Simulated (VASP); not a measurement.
SnO2, 6 atoms in the cell. The structure is tetragonal, space group P4_2/mnm (No. 136). The conventional cell has a = 4.738 Å, b = 4.738 Å, c = 3.187 Å, α = 90.00°, β = 90.00°, γ = 90.00°. Within 2.7 Å of Sn (site symmetry mmm) lie 6 O at 2.05 to 2.06 Å. O (site symmetry m2m) has 3 Sn at 2.05 to 2.06 Å and 1 O at 2.59 Å within 2.7 Å. 

```yaml
Program: VASP 6.6.1
Task: single point
Functional: LDA
Potentials_or_basis: VASP PAW LDA potentials, release 64 (Sn_d, O)
Cutoff: 600 eV
k_mesh: 5 × 5 × 7
Occupations: gaussian, width 0.01 eV
Spin: no spin polarisation
Dipole_correction: no
Further_INCAR_settings: ALGO = Normal; EDIFF = 1e-06; NBANDS = 35
```

Potentials or basis: VASP PAW LDA potentials, release 64 (Sn_d, O).

Run with:

```sh
$ cat potpaw_LDA.64/Sn_d/POTCAR potpaw_LDA.64/O/POTCAR > POTCAR
$ mpirun -np 1 vasp_std > vasp.out
```

Hardware: 1 thread of Intel(R) Xeon(R) Processor (Emerald Rapids), with other jobs on the host.

Task: How long does it take, and how much memory?

Result: It took 66 s on 1 thread of Intel(R) Xeon(R) Processor (Emerald Rapids), with other jobs on the host, peak memory 0.2 GiB. Counts: scf iterations 14, k points 24.
